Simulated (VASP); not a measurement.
# LiF (Fm-3m) in VASP: a series of runs

LiF is run at these levels: LDA; tasks: single point, relaxation of cell and atoms.

Program: VASP 6.6.1. These are calculated values, not measurements. Logs are shortened: lines on timing, memory, paths and dates and some standing lists are left out, and cuts for length are marked.

**1. The cell of the first run**

Symmetry: Fm-3m, No. 225, cubic system. The conventional cell has a = 3.788 Å, b = 3.788 Å, c = 3.788 Å, α = 90.00°, β = 90.00°, γ = 90.00°. Within 2.5 Å of Li (site symmetry m-3m) lie 6 F at 1.89 Å. Within 2.5 Å of F (site symmetry m-3m) lie 6 Li at 1.89 Å.

**2. Single point, LDA**

INCAR

```
SYSTEM = LiF
PREC = Accurate ; ENCUT = 750
EDIFF = 1E-6 ; ISMEAR = 0
SIGMA = 0.01 ; LREAL = .FALSE.
LASPH = .TRUE. ; NELM = 120
ALGO = Normal ; ISIF = 2
LWAVE = .FALSE. ; LCHARG = .FALSE.
GGA = CA ; NBANDS = 12
GGA_COMPAT = .FALSE.
```

KPOINTS

```
regular mesh
0
G
  10 10 10
  0 0 0
```

POSCAR

```
LiF
1.0
    1.8942112751      1.8942112751      0.0000000000
   -1.8942112751      1.8942112751      0.0000000000
    0.0000000000      1.8942112751      1.8942112751
Li F
1 1
Direct
    0.0000000000      0.0000000000      0.0000000000
    0.5000000000      0.5000000000      0.0000000000
```

Potentials or basis: VASP PAW LDA potentials, release 64 (Li_sv, F).

Started as:

```console
cat potpaw_LDA.64/Li_sv/POTCAR potpaw_LDA.64/F/POTCAR > POTCAR
mpirun -np 1 vasp_std > vasp.out
```

OUTCAR:

```text
SYSTEM = LiF
   PREC = Accurate
   ENCUT = 750
   EDIFF = 1E-6
   ISMEAR = 0
   LREAL = .FALSE.
   LASPH = .TRUE.
   NELM = 120
   ISIF = 2
   GGA = CA

 ion  position               nearest neighbor table
   1  0.000  0.000  0.000-   2 1.89   2 1.89   2 1.89   2 1.89   2 1.89   2 1.89
   2  0.500  0.500  0.000-   1 1.89   1 1.89   1 1.89   1 1.89   1 1.89   1 1.89

  LATTYP: Found a face centered cubic cell.
 ALAT       =     3.7884225502

  Lattice vectors:

 A1 = (   0.0000000000,   1.8942112751,   1.8942112751)
 A2 = (   1.8942112751,   0.0000000000,   1.8942112751)
 A3 = (   1.8942112751,   1.8942112751,   0.0000000000)

Analysis of symmetry for initial positions (statically):
=====================================================================
 Subroutine PRICEL returns:
 Original cell was already a primitive cell.

 Routine SETGRP: Setting up the symmetry group for a
 face centered cubic supercell.

 Subroutine GETGRP returns: Found 48 space group operations
 (whereof 48 operations were pure point group operations)
 out of a pool of 48 trial point group operations.

The static configuration has the point symmetry O_h .

Analysis of symmetry for dynamics (positions and initial velocities):
=====================================================================
 Subroutine PRICEL returns:
 Original cell was already a primitive cell.

 Routine SETGRP: Setting up the symmetry group for a
 face centered cubic supercell.

 Subroutine GETGRP returns: Found 48 space group operations
 (whereof 48 operations were pure point group operations)
 out of a pool of 48 trial point group operations.

The dynamic configuration has the point symmetry O_h .

 Subroutine INISYM returns: Found 48 space group operations
 (whereof 48 operations are pure point group operations),
 and found     1 'primitive' translations

----------------------------------------------------------------------------------------

                                     Primitive cell

  volume of cell :      13.5930

  direct lattice vectors                    reciprocal lattice vectors
     1.894211275  1.894211275  0.000000000     0.263962107  0.263962107 -0.263962107
    -1.894211275  1.894211275  0.000000000    -0.263962107  0.263962107 -0.263962107
     0.000000000  1.894211275  1.894211275     0.000000000  0.000000000  0.527924215

  length of vectors
     2.678819275  2.678819275  2.678819275     0.457195781  0.457195781  0.527924215

  position of ions in fractional coordinates (direct lattice)
     0.000000000  0.000000000  0.000000000
     0.500000000  0.500000000  0.000000000

  ion indices of the primitive-cell ions
   primitive index   ion index
                 1           1
                 2           2

----------------------------------------------------------------------------------------

 KPOINTS: regular mesh

Automatic generation of k-mesh.
 Grid dimensions read from file:
 generate k-points for:   10   10   10

 Generating k-lattice:

  Cartesian coordinates                     Fractional coordinates (reciprocal lattice)
     0.026396211  0.026396211 -0.026396211     0.100000000  0.000000000  0.000000000
    -0.026396211  0.026396211 -0.026396211     0.000000000  0.100000000  0.000000000
     0.000000000  0.000000000  0.052792421     0.000000000  0.000000000  0.100000000

  Length of vectors
     0.045719578  0.045719578  0.052792421

  Shift w.r.t. Gamma in fractional coordinates (k-lattice)
     0.000000000  0.000000000  0.000000000

 Subroutine IBZKPT returns following result:
 ===========================================

 Found     47 irreducible k-points:

 Following reciprocal coordinates:
            Coordinates               Weight
  0.000000  0.000000  0.000000      1.000000
  0.100000  0.000000  0.000000      8.000000
  0.200000  0.000000  0.000000      8.000000
  0.300000  0.000000  0.000000      8.000000
  0.400000  0.000000  0.000000      8.000000
  0.500000  0.000000  0.000000      4.000000
[... 16 lines left out ...]
  0.300000  0.300000  0.000000     12.000000
  0.400000  0.300000  0.000000     24.000000
 [... further k-points ...]
   k-points           NKPTS =     47   k-points in BZ     NKDIM =     47   number of bands    NBANDS=     12
   number of dos      NEDOS =    301   number of ions     NIONS =      2
   total plane-waves  NPLWV =  13824
   dimension x,y,z NGX =    24 NGY =   24 NGZ =   24
   dimension x,y,z NGXF=    48 NGYF=   48 NGZF=   48
   ions per type =               1   1
   NGX,Y,Z   is equivalent  to a cutoff of  14.89, 14.89, 14.89 a.u.
   NGXF,Y,Z  is equivalent  to a cutoff of  29.79, 29.79, 29.79 a.u.
 SYSTEM =  LiF
   PREC   = accura    normal or accurate (medium, high low for compatibility)
   ISTART =      0    job   : 0-new  1-cont  2-samecut
   ICHARG =      2    charge: 1-file 2-atom 10-const
   ISPIN  =      1    spin polarized calculation?
   LNONCOLLINEAR =      F non collinear calculations
   LSORBIT =      F    spin-orbit coupling
   LASPH  =      T    aspherical Exc in radial PAW
   ENCUT  =  750.0 eV  55.12 Ry    7.42 a.u.   5.98  5.98  5.98*2*pi/ulx,y,z
   NELM   =    120;   NELMIN=  2; NELMDL= -5     # of ELM steps
   EDIFF  = 0.1E-05   stopping-criterion for ELM
   LREAL  =      F    real-space projection
   EDIFFG = 0.1E-04   stopping-criterion for IOM
   NSW    =      0    number of steps for IOM
   IBRION =     -1    ionic relax: 0-MD 1-quasi-New 2-CG
   NFREE  =      0    steps in history (QN), initial steepest desc. (CG)
   ISIF   =      2    stress and relaxation
   ISYM   =      2    0-nonsym 1-usesym 2-fastsym
   POTIM  = 0.5000    time-step for ionic-motion
   TEBEG  =    0.0;   TEEND  =   0.0 temperature during run
   PSTRESS=    0.0 pullay stress
   NELECT =      10.0000    total number of electrons
   NUPDOWN=      -1.0000    fix difference up-down
   EMIN   =  10.00;   EMAX   =-10.00  energy-range for DOS
   EFERMI =   0.00;   METHOD = LEGACY
   ISMEAR =     0;   SIGMA  =   0.01  broadening in eV -4-tet -1-fermi 0-gaus
   EFERMI_NEDOS =   21; number of points for ismear=-14 and -15
   IALGO  =     38    algorithm
   IMIX   =      4    mixing-type and parameters
     AMIX     =   0.40;   BMIX     =  1.00
     AMIX_MAG =   1.60;   BMIX_MAG =  1.00
  volume/ion in A,a.u.               =       6.80        45.87
  Fermi-wavevector in a.u.,A,eV,Ry     =   1.477871  2.792771 29.716506  2.184102
  Thomas-Fermi vector in A             =   2.592221
   LORBIT       =      0    0 simple, 1 ext, 2 COOP (PROOUT), +10 PAW based schemes
   GGA     = CA    functional components
   LHFCALC =     F    Hartree Fock is set to
   AEXX    =    0.0000 exact exchange contribution
   IVDW    =     0    specifies the selected vdW correction
   LEPSILON=     F    determine dielectric tensor
   LRPA    =     F    only Hartree local field effects (RPA)
 non-spin polarized calculation
 Gauss-broadening in eV      SIGMA  =   0.01
  energy-cutoff  :      750.00
  volume of cell :       13.59
 maximum number of plane-waves:       644
   NGX = 11   NGY = 11   NGZ = 11

 number of electron      10.0000000 magnetization

 number of electron       9.9999996 magnetization

 Free energy of the ion-electron system (eV)
  ---------------------------------------------------
  ext. energy  EPLUGINS =         0.00000000
  ---------------------------------------------------
  free energy    TOTEN  =       -10.46779361 eV

  energy without entropy =      -10.46779361  energy(sigma->0) =      -10.46779361

 E-fermi :   0.1918     XC(G=0): -11.6165

 val. band max:       -0.0261933967   @ k =   0.0000   0.0000   0.0000
 cond. band min:      10.6610206488   @ k =   0.0000   0.0000   0.0000
 fundamental gap:     10.6872140454
 Fermi energy:         0.1918129280

 k-point     1 :       0.0000    0.0000    0.0000
  band No.  band energies     occupation
      1     -39.5017      2.00000
      2     -20.1504      2.00000
      3      -0.0262      2.00000
      4      -0.0262      2.00000
      5      -0.0262      2.00000
      6      10.6610      0.00000
      7      25.7246      0.00000
      8      25.7246      0.00000
      9      25.7246      0.00000
     10      25.8828      0.00000
     11      25.8828      0.00000
     12      25.8828      0.00000

 k-point     2 :       0.1000    0.0000    0.0000
  band No.  band energies     occupation
      1     -39.4875      2.00000
      2     -20.1007      2.00000
      3      -0.3796      2.00000
      4      -0.0572      2.00000
      5      -0.0572      2.00000
      6      10.9264      0.00000
      7      22.5660      0.00000
      8      24.2659      0.00000
      9      24.2659      0.00000
     10      27.0253      0.00000
     11      27.0253      0.00000
     12      27.3066      0.00000

 k-point     3 :       0.2000    0.0000    0.0000
  band No.  band energies     occupation
      1     -39.4502      2.00000
      2     -19.9658      2.00000
      3      -1.2374      2.00000
      4      -0.1360      2.00000
      5      -0.1360      2.00000
      6      11.4415      0.00000
      7      19.9890      0.00000
      8      22.5409      0.00000
      9      22.5409      0.00000
     10      28.4923      0.00000
     11      28.5145      0.00000
     12      28.5145      0.00000

 k-point     4 :       0.3000    0.0000    0.0000
  band No.  band energies     occupation
      1     -39.4040      2.00000
      2     -19.7878      2.00000
      3      -2.2052      2.00000
      4      -0.2292      2.00000
      5      -0.2292      2.00000
      6      11.6598      0.00000
      7      18.7433      0.00000
      8      21.0868      0.00000
      9      21.0868      0.00000
     10      30.1378      0.00000
     11      30.5085      0.00000
     12      30.5085      0.00000

 k-point     5 :       0.4000    0.0000    0.0000
  band No.  band energies     occupation
      1     -39.3666      2.00000
      2     -19.6340      2.00000
      3      -2.9390      2.00000
      4      -0.3017      2.00000
      5      -0.3017      2.00000
      6      11.4828      0.00000
      7      18.5667      0.00000
      8      20.1479      0.00000
      9      20.1479      0.00000
     10      32.0357      0.00000
     11      32.6864      0.00000
     12      32.6864      0.00000
[... 228 lines left out ...]
      1     -39.4007      2.00000
      2     -19.7135      2.00000
      3      -1.9463      2.00000
      4      -0.7139      2.00000
      5      -0.6841      2.00000
      6      12.8740      0.00000
      7      18.7358      0.00000
      8      21.1156      0.00000
      9      21.9168      0.00000
     10      23.4348      0.00000
     11      34.5867      0.00000
     12      35.0025      0.00000

 k-point    22 :      -0.2000    0.2000    0.0000
  band No.  band energies     occupation
      1     -39.4347      2.00000
      2     -19.8768      2.00000
      3      -1.2175      2.00000
      4      -0.5100      2.00000
      5      -0.5100      2.00000
      6      12.1660      0.00000
      7      20.5322      0.00000
      8      21.9886      0.00000
      9      22.4550      0.00000
     10      22.4550      0.00000
     11      33.2979      0.00000
     12      33.2979      0.00000

 k-point    23 :       0.3000    0.3000    0.0000
  band No.  band energies     occupation
      1     -39.3326      2.00000
      2     -19.3559      2.00000
      3      -2.5123      2.00000
      4      -2.4415      2.00000
      5      -0.6075      2.00000
      6      13.9243      0.00000
      7      16.3384      0.00000
      8      20.5425      0.00000
      9      21.1968      0.00000
     10      29.2603      0.00000
     11      33.2003      0.00000
     12      33.4573      0.00000

 k-point    24 :       0.4000    0.3000    0.0000
  band No.  band energies     occupation
      1     -39.3225      2.00000
      2     -19.2579      2.00000
      3      -3.1363      2.00000
      4      -2.1187      2.00000
      5      -0.8666      2.00000
      6      14.5281      0.00000
      7      16.3932      0.00000
      8      20.7361      0.00000
      9      20.8266      0.00000
     10      26.6792      0.00000
     11      35.6533      0.00000
     12      35.9177      0.00000

 [... further k-points ...]

------------------------ aborting loop because EDIFF is reached ----------------------------------------

  FORCE on cell =-STRESS in cart. coord.  units (eV):
  Direction    XX          YY          ZZ          XY          YZ          ZX
  --------------------------------------------------------------------------------------
  -------------------------------------------------------------------------------------
  Total        0.7966463      0.7966463      0.7966463      0.0000000      0.0000000      0.0000000
  in kB       93.8989803     93.8989803     93.8989803      0.0000000      0.0000000      0.0000000
  external PRESSURE =      93.8989803 kB  Pullay stress =       0.0000000 kB

 VOLUME and BASIS-vectors are now :
 -----------------------------------------------------------------------------
  energy-cutoff  :      750.00
  volume of cell :       13.59
      direct lattice vectors                 reciprocal lattice vectors
     1.894211275  1.894211275  0.000000000     0.263962107  0.263962107 -0.263962107
    -1.894211275  1.894211275  0.000000000    -0.263962107  0.263962107 -0.263962107
     0.000000000  1.894211275  1.894211275     0.000000000  0.000000000  0.527924215

 POSITION                                       TOTAL-FORCE (eV/Angst)
 -----------------------------------------------------------------------------------
      0.00000      0.00000      0.00000        -0.000000     -0.000000      0.000000
      0.00000      1.89421      0.00000         0.000000      0.000000      0.000000
 -----------------------------------------------------------------------------------
    total drift:                                0.000000     -0.000000     -0.000000

  FREE ENERGIE OF THE ION-ELECTRON SYSTEM (eV)
  ---------------------------------------------------
  free  energy   TOTEN  =       -10.4677936113 eV

  energy  without entropy=      -10.4677936113  energy(sigma->0) =      -10.46779361
```

Wall time 6.9 s (1 thread of Intel Xeon 8481C, shared host); peak memory 0.12 GiB.

Results:

```
Free energy            : -10.4678 eV
Pressure               : 9.4 GPa
Band gap on the k mesh : 10.69 eV
```

Levels at points of the mesh, in eV from the valence-band top:
```csv
k point,band 1,band 2,band 3,band 4,band 5,band 6,band 7,band 8,band 9,band 10
"(0.00, 0.00, 0.00)",-39.48,-20.12,0.00,0.00,0.00,10.69,25.75,25.75,25.75,25.91
"(0.50, 0.00, 0.00)",-39.33,-19.55,-3.18,-0.30,-0.30,11.37,18.67,19.85,19.85,33.32
"(0.50, 0.50, 0.00)",-39.29,-19.08,-4.02,-1.35,-1.35,16.24,16.86,19.49,22.00,22.00
```

Caveat: the cell stands under pressure.

[end of part 1 of 2]
